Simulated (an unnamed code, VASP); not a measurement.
## Te2Mo: VASP beside the unnamed code

INCAR

```
PREC = Accurate ; ENCUT = 600
EDIFF = 1E-6 ; ISMEAR = 0
SIGMA = 0.02 ; LREAL = False
LASPH = True ; NELM = 100
ALGO = Normal ; ISIF = 3
LWAVE = False ; LCHARG = False
GGA = PE ; IBRION = 2
NSW = 70 ; EDIFFG = -0.005
```

Contents of KPOINTS:

```
regular mesh
0
Gamma
  12 12 2
```

The input POSCAR:

```
Te2Mo
1.0
    3.4964011281      0.0000000000      0.0000000000
   -1.7482005640      3.0279721987      0.0000000000
    0.0000000000      0.0000000000     13.7008448591
Te Mo
4 2
Direct
    0.3333333333      0.6666666667      0.6173401535
    0.6666666667      0.3333333333      0.1173401535
    0.3333333333      0.6666666667      0.8826598465
    0.6666666667      0.3333333333      0.3826598465
    0.3333333333      0.6666666667      0.2500000000
    0.6666666667      0.3333333333      0.7500000000
```

Input for the unnamed code:

```yaml
crystal:
  lattice:
    - [3.4964011281, 0.0, 0.0]
    - [-1.748200564, 3.0279721987, 0.0]
    - [0.0, 0.0, 13.7008448591]
  atoms:
    - { symbol: Te, position: [0.3333333333, 0.6666666667, 0.6173401535] }
    - { symbol: Te, position: [0.6666666667, 0.3333333333, 0.1173401535] }
    - { symbol: Te, position: [0.3333333333, 0.6666666667, 0.8826598465] }
    - { symbol: Te, position: [0.6666666667, 0.3333333333, 0.3826598465] }
    - { symbol: Mo, position: [0.3333333333, 0.6666666667, 0.25] }
    - { symbol: Mo, position: [0.6666666667, 0.3333333333, 0.75] }
basis:
  ecutwfc: 420
kpoints:
  mp_grid: { grid: [12, 12, 2] }
hamiltonian:
  xc: pbe
scf:
  occupations: { method: gaussian, width: 0.02 }
output:
  forces: true
  stress: true
  eigenvalues: true
  write_density: true
  write_potential: true
  elf: true
  volumetric_format: npy
relax:
  adjacent_minimum: "off"
  f_tol: 0.005
  max_steps: 50
  cell: { stress_tol: 0.05 }
```

Alike in both runs: task relaxation of cell and atoms; functional PBE; k mesh 12 × 12 × 2; occupations gaussian, width 0.02 eV; no spin polarisation.

|  | VASP | unnamed code |
| --- | --- | --- |
| version | VASP 6.6.1 | unnamed code |
| potentials or method | VASP PAW PBE potentials, release 64 (Te, Mo_sv), cutoff 600 eV | scalar-relativistic, plane waves, PAW |
| valence electrons in the cell | 52 | 92 |

|  | VASP | unnamed code | unnamed code less VASP |
| --- | --- | --- | --- |
| gap on the k mesh at the Fermi level, each at its own relaxed structure (eV) | 1.01 | 1.02 | +0.007 |
| relaxed volume (Å³/atom) | 27.87 | 27.98 | +0.103 |
| relaxed cell length with the largest relative difference (Å) | 15.282 | 15.323 | +0.0405 |

VASP's potentials hold 52 valence electrons a cell and the unnamed code's 92, so a difference there can come from the potentials and not from the codes.

Spin-orbit coupling is off throughout. Noted on VASP's run: the volume moved by over 15 %.

Run times:

|  | VASP | unnamed code |
| --- | --- | --- |
| wall time | not given | 115 s |
| run on | 1 core | 2 threads |
| processor | Intel Xeon Platinum 8259CL (Skylake/Cascade Lake) | Arm Neoverse V2 |
| launch command | `mpirun -np 1 vasp_std > vasp.out` | `dft run input.yaml --threads 2 --pin off --max-ram 5120MiB --backend cpu --events-out ev --progress --plain --runs-dir out` |

Each run was timed once on a shared host, so it is rough. The unnamed code's time covers its whole relaxation, of 11 steps. The unnamed code was a development build.
